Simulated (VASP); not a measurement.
# Cu2N (Fd-3m) in VASP: single point with PBE

Aim: the single point of Cu2N with PBE.

All numbers are computed with VASP 6.6.1; they aren't measurements. Logs are shortened: lines on timing, memory, paths and dates and some standing lists are left out, and cuts for length are marked.

### Step 1. The cell of the first run

The structure is cubic, space group Fd-3m (No. 227). Conventional cell: a = 7.940 Å, b = 7.940 Å, c = 7.940 Å, α = 90.00°, β = 90.00°, γ = 90.00°. N (site symmetry -43m) has 4 Cu at 1.72 Å within 2.3 Å. Cu (site symmetry -3m) has 2 N at 1.72 Å within 2.3 Å.

### Step 2. Single point, PBE

Contents of INCAR:

```
PREC = Accurate ; ENCUT = 600
EDIFF = 1E-6 ; ISMEAR = -1
SIGMA = 0.0694 ; LREAL = F
LASPH = T ; NELM = 120
ALGO = Normal ; ISIF = 2
LWAVE = F ; LCHARG = F
GGA = PE ; NBANDS = 36
GGA_COMPAT = F
```

Contents of KPOINTS:

```
regular mesh
0
Gamma
  7 7 7
```

Contents of POSCAR:

```
Cu2N
1.0
    0.0000000000      3.9699144900      3.9699144900
    3.9699144900      0.0000000000      3.9699144900
    3.9699144900      3.9699144900      0.0000000000
N Cu
2 4
Direct
    0.0000000000      0.0000000000      0.0000000000
    0.2500000000      0.2500000000      0.2500000000
    0.1250000000      0.1250000000      0.1250000000
    0.6250000000      0.1250000000      0.1250000000
    0.1250000000      0.1250000000      0.6250000000
    0.1250000000      0.6250000000      0.1250000000
```

Potentials or basis: VASP PAW PBE potentials, release 64 (N, Cu).

The run is started by

```bash
cat potpaw_PBE.64/N/POTCAR potpaw_PBE.64/Cu/POTCAR > POTCAR
mpirun -np 1 vasp_std > vasp.out
```

OUTCAR:

```text
PREC = Accurate
   ENCUT = 600
   EDIFF = 1E-6
   ISMEAR = -1
   LREAL = F
   LASPH = T
   NELM = 120
   ISIF = 2
   GGA = PE

 ion  position               nearest neighbor table
   1  0.000  0.000  0.000-   3 1.72   4 1.72   5 1.72   6 1.72
   2  0.250  0.250  0.250-   3 1.72   4 1.72   5 1.72   6 1.72
   3  0.125  0.125  0.125-   1 1.72   2 1.72
   4  0.625  0.125  0.125-   1 1.72   2 1.72
   5  0.125  0.125  0.625-   1 1.72   2 1.72
   6  0.125  0.625  0.125-   1 1.72   2 1.72

  LATTYP: Found a face centered cubic cell.
 ALAT       =     7.9398289800

  Lattice vectors:

 A1 = (   0.0000000000,   3.9699144900,   3.9699144900)
 A2 = (   3.9699144900,   0.0000000000,   3.9699144900)
 A3 = (   3.9699144900,   3.9699144900,   0.0000000000)

Analysis of symmetry for initial positions (statically):
=====================================================================
 Subroutine PRICEL returns:
 Original cell was already a primitive cell.

 Routine SETGRP: Setting up the symmetry group for a
 face centered cubic supercell.

 Subroutine GETGRP returns: Found 48 space group operations
 (whereof 24 operations were pure point group operations)
 out of a pool of 48 trial point group operations.

The static configuration has the point symmetry T_d .
 The point group associated with its full space group is O_h .

Analysis of symmetry for dynamics (positions and initial velocities):
=====================================================================
 Subroutine PRICEL returns:
 Original cell was already a primitive cell.

 Routine SETGRP: Setting up the symmetry group for a
 face centered cubic supercell.

 Subroutine GETGRP returns: Found 48 space group operations
 (whereof 24 operations were pure point group operations)
 out of a pool of 48 trial point group operations.

The dynamic configuration has the point symmetry T_d .
 The point group associated with its full space group is O_h .

 Subroutine INISYM returns: Found 48 space group operations
 (whereof 24 operations are pure point group operations),
 and found     1 'primitive' translations

----------------------------------------------------------------------------------------

                                     Primitive cell

  volume of cell :     125.1335

  direct lattice vectors                    reciprocal lattice vectors
     0.000000000  3.969914490  3.969914490    -0.125947297  0.125947297  0.125947297
     3.969914490  0.000000000  3.969914490     0.125947297 -0.125947297  0.125947297
     3.969914490  3.969914490  0.000000000     0.125947297  0.125947297 -0.125947297

  length of vectors
     5.614306913  5.614306913  5.614306913     0.218147118  0.218147118  0.218147118

  position of ions in fractional coordinates (direct lattice)
     0.000000000  0.000000000  0.000000000
     0.250000000  0.250000000  0.250000000
     0.125000000  0.125000000  0.125000000
     0.625000000  0.125000000  0.125000000
     0.125000000  0.125000000  0.625000000
     0.125000000  0.625000000  0.125000000

  ion indices of the primitive-cell ions
   primitive index   ion index
                 1           1
                 2           2
                 3           3
                 4           4
                 5           5
                 6           6

----------------------------------------------------------------------------------------

 KPOINTS: regular mesh

Automatic generation of k-mesh.
 Grid dimensions read from file:
 generate k-points for:    7    7    7

 Generating k-lattice:

  Cartesian coordinates                     Fractional coordinates (reciprocal lattice)
    -0.017992471  0.017992471  0.017992471     0.142857143  0.000000000  0.000000000
     0.017992471 -0.017992471  0.017992471     0.000000000  0.142857143  0.000000000
     0.017992471  0.017992471 -0.017992471     0.000000000  0.000000000  0.142857143

  Length of vectors
     0.031163874  0.031163874  0.031163874

  Shift w.r.t. Gamma in fractional coordinates (k-lattice)
     0.000000000  0.000000000  0.000000000

 Subroutine IBZKPT returns following result:
 ===========================================

 Found     20 irreducible k-points:

 Following reciprocal coordinates:
            Coordinates               Weight
  0.000000  0.000000  0.000000      1.000000
  0.142857  0.000000  0.000000      8.000000
  0.285714  0.000000  0.000000      8.000000
  0.428571  0.000000  0.000000      8.000000
  0.142857  0.142857  0.000000      6.000000
  0.285714  0.142857  0.000000     24.000000
[... 12 lines left out ...]
 -0.428571  0.428571  0.142857     24.000000
 -0.285714  0.428571  0.142857     24.000000
   k-points           NKPTS =     20   k-points in BZ     NKDIM =     20   number of bands    NBANDS=     36
   number of dos      NEDOS =    301   number of ions     NIONS =      6
   total plane-waves  NPLWV = 110592
   dimension x,y,z NGX =    48 NGY =   48 NGZ =   48
   dimension x,y,z NGXF=    96 NGYF=   96 NGZF=   96
   ions per type =               2   4
   NGX,Y,Z   is equivalent  to a cutoff of  14.21, 14.21, 14.21 a.u.
   NGXF,Y,Z  is equivalent  to a cutoff of  28.43, 28.43, 28.43 a.u.
 SYSTEM =  unknown system
   PREC   = accura    normal or accurate (medium, high low for compatibility)
   ISTART =      0    job   : 0-new  1-cont  2-samecut
   ICHARG =      2    charge: 1-file 2-atom 10-const
   ISPIN  =      1    spin polarized calculation?
   LNONCOLLINEAR =      F non collinear calculations
   LSORBIT =      F    spin-orbit coupling
   LASPH  =      T    aspherical Exc in radial PAW
   ENCUT  =  600.0 eV  44.10 Ry    6.64 a.u.  11.21 11.21 11.21*2*pi/ulx,y,z
   NELM   =    120;   NELMIN=  2; NELMDL= -5     # of ELM steps
   EDIFF  = 0.1E-05   stopping-criterion for ELM
   LREAL  =      F    real-space projection
   EDIFFG = 0.1E-04   stopping-criterion for IOM
   NSW    =      0    number of steps for IOM
   IBRION =     -1    ionic relax: 0-MD 1-quasi-New 2-CG
   NFREE  =      0    steps in history (QN), initial steepest desc. (CG)
   ISIF   =      2    stress and relaxation
   ISYM   =      2    0-nonsym 1-usesym 2-fastsym
   POTIM  = 0.5000    time-step for ionic-motion
   TEBEG  =    0.0;   TEEND  =   0.0 temperature during run
   PSTRESS=    0.0 pullay stress
   NELECT =      54.0000    total number of electrons
   NUPDOWN=      -1.0000    fix difference up-down
   EMIN   =  10.00;   EMAX   =-10.00  energy-range for DOS
   EFERMI =   0.00;   METHOD = LEGACY
   ISMEAR =    -1;   SIGMA  =   0.07  broadening in eV -4-tet -1-fermi 0-gaus
   EFERMI_NEDOS =   21; number of points for ismear=-14 and -15
   IALGO  =     38    algorithm
   IMIX   =      4    mixing-type and parameters
     AMIX     =   0.40;   BMIX     =  1.00
     AMIX_MAG =   1.60;   BMIX_MAG =  1.00
  volume/ion in A,a.u.               =      20.86       140.74
  Fermi-wavevector in a.u.,A,eV,Ry     =   1.237129  2.337835 20.823550  1.530488
  Thomas-Fermi vector in A             =   2.371709
   LORBIT       =      0    0 simple, 1 ext, 2 COOP (PROOUT), +10 PAW based schemes
   GGA     = PE    functional components
   LHFCALC =     F    Hartree Fock is set to
   AEXX    =    0.0000 exact exchange contribution
   IVDW    =     0    specifies the selected vdW correction
   LEPSILON=     F    determine dielectric tensor
   LRPA    =     F    only Hartree local field effects (RPA)
 non-spin polarized calculation
  energy-cutoff  :      600.00
  volume of cell :      125.13
 maximum number of plane-waves:      4279
 NGX is ok and might be reduce to    48

 number of electron      53.9999961 magnetization

 Free energy of the ion-electron system (eV)
  ---------------------------------------------------
  ext. energy  EPLUGINS =         0.00000000
  ---------------------------------------------------
  free energy    TOTEN  =       -26.91684602 eV

  energy without entropy =      -26.78246205  energy(sigma->0) =      -26.84965403

 E-fermi :   0.9473     XC(G=0):  -7.9762

 val. band max:        0.9452892717   @ k =   0.4286   0.1429   0.0000
 cond. band min:       0.9656418526   @ k =  -0.2857   0.2857   0.0000
 fundamental gap:      0.0203525809
 Fermi energy:         0.9472782401

 k-point     1 :       0.0000    0.0000    0.0000
  band No.  band energies     occupation
      1     -15.2375      2.00000
      2     -13.4617      2.00000
      3      -6.1593      2.00000
      4      -6.1593      2.00000
      5      -6.1593      2.00000
      6      -2.6119      2.00000
[... 28 lines left out ...]
     35       8.5676      0.00000
     36       8.5676      0.00000

 k-point     2 :       0.1429    0.0000    0.0000
  band No.  band energies     occupation
      1     -15.1844      2.00000
      2     -13.5450      2.00000
      3      -6.1241      2.00000
      4      -6.1241      2.00000
      5      -6.0238      2.00000
      6      -3.0488      2.00000
[... 28 lines left out ...]
     35       8.2518      0.00000
     36       8.8923      0.00000

 k-point     3 :       0.2857    0.0000    0.0000
  band No.  band energies     occupation
      1     -15.0433      2.00000
      2     -13.7522      2.00000
      3      -6.0376      2.00000
      4      -6.0376      2.00000
      5      -5.6484      2.00000
      6      -3.7412      2.00000
[... 28 lines left out ...]
     35       8.0719      0.00000
     36       9.5104      0.00000
[... 586 lines left out ...]
 k-point    19 :      -0.4286    0.4286    0.1429
  band No.  band energies     occupation
      1     -14.6211      2.00000
      2     -14.2737      2.00000
      3      -5.7635      2.00000
      4      -5.7322      2.00000
      5      -4.9474      2.00000
      6      -4.4609      2.00000
[... 28 lines left out ...]
     35       8.5374      0.00000
     36       9.2147      0.00000

 k-point    20 :      -0.2857    0.4286    0.1429
  band No.  band energies     occupation
      1     -14.5695      2.00000
      2     -14.3292      2.00000
      3      -5.7717      2.00000
      4      -5.7082      2.00000
      5      -4.7747      2.00000
      6      -4.5999      2.00000
[... 28 lines left out ...]
     35       8.6544      0.00000
     36       9.1593      0.00000

------------------------ aborting loop because EDIFF is reached ----------------------------------------

  FORCE on cell =-STRESS in cart. coord.  units (eV):
  Direction    XX          YY          ZZ          XY          YZ          ZX
  --------------------------------------------------------------------------------------
  -------------------------------------------------------------------------------------
  Total       11.1914075     11.1914075     11.1914075     -0.0000000     -0.0000000      0.0000000
  in kB      143.2919654    143.2919654    143.2919654     -0.0000000     -0.0000000      0.0000000
  external PRESSURE =     143.2919654 kB  Pullay stress =       0.0000000 kB

 VOLUME and BASIS-vectors are now :
 -----------------------------------------------------------------------------
  energy-cutoff  :      600.00
  volume of cell :      125.13
      direct lattice vectors                 reciprocal lattice vectors
     0.000000000  3.969914490  3.969914490    -0.125947297  0.125947297  0.125947297
     3.969914490  0.000000000  3.969914490     0.125947297 -0.125947297  0.125947297
     3.969914490  3.969914490  0.000000000     0.125947297  0.125947297 -0.125947297

 POSITION                                       TOTAL-FORCE (eV/Angst)
 -----------------------------------------------------------------------------------
      0.00000      0.00000      0.00000         0.000000      0.000000      0.000000
      1.98496      1.98496      1.98496        -0.000000     -0.000000     -0.000000
      0.99248      0.99248      0.99248        -0.000000      0.000000     -0.000000
      0.99248      2.97744      2.97744         0.000000      0.000000     -0.000000
      2.97744      2.97744      0.99248        -0.000000      0.000000     -0.000000
      2.97744      0.99248      2.97744        -0.000000      0.000000     -0.000000
 -----------------------------------------------------------------------------------
    total drift:                                0.000000      0.000000      0.000000

  FREE ENERGIE OF THE ION-ELECTRON SYSTEM (eV)
  ---------------------------------------------------
  free  energy   TOTEN  =       -26.9168460155 eV

  energy  without entropy=      -26.7824620452  energy(sigma->0) =      -26.84965403
```

Run time: 3.9 min. Hardware: 1 thread of Intel Xeon (Emerald Rapids), shared host; peak memory 0.36 GiB.

Results:

| Item | Value |
| --- | --- |
| Free energy | -26.9168 eV |
| Pressure | 14.3 GPa |
| Band gap on the k mesh | zero (bands 27 and 28 overlap by 0.48 eV) |

Levels at points of the mesh, in eV from the Fermi level:
| k point | band 24 | band 25 | band 26 | band 27 | band 28 | band 29 | band 30 | band 31 |
| --- | --- | --- | --- | --- | --- | --- | --- | --- |
| (0.00, 0.00, 0.00) | -1.93 | -1.93 | 0.42 | 0.42 | 0.42 | 2.80 | 4.78 | 4.78 |

Caveat: the cell stands under pressure. With open d or f shells a metallic result of PBE can be an artefact of self-interaction; +U or a hybrid may open a gap.

The gap in the log of VASP goes by the Fermi energy; the results here count the filled bands.